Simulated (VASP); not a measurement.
## Te: single point with PBE

Te:

```
Te
1.0
     3.17857    0.00000    0.00000
     0.00000    3.17857    0.00000
     0.00000    0.00000    3.17857
Te
1
Direct
  0.00000 0.00000 0.00000
```

This isn't the form of Te at room conditions, which is trigonal, of chains.

* Program: VASP 6.6.1
* Task: single point
* Functional: PBE
* Potentials or basis: VASP PAW PBE potentials, release 64 (Te)
* Cutoff: 500 eV
* k mesh: 11 × 11 × 11
* Occupations: fermi-dirac, width 0.03 eV
* Spin: no spin polarisation
* Dipole correction: no
* Further INCAR settings: ALGO = Normal; EDIFF = 1e-06; NBANDS = 9

```json
{
  "Pressure": "1.1 GPa",
  "Band gap on the k mesh": "zero (bands 3 and 4 overlap by 5.51 eV)"
}
```

Levels at points of the mesh, in eV from the Fermi level:
```tsv
k point	band 1	band 2	band 3	band 4	band 5	band 6
(0.00, 0.00, 0.00)	-13.71	1.24	1.24	1.24	6.05	6.05
```

It took 14 s on 1 thread of Intel Xeon 8259CL (shared host), peak memory 0.12 GiB.

Caveat: spin-orbit coupling is left out, which moves the levels of the heavy elements.
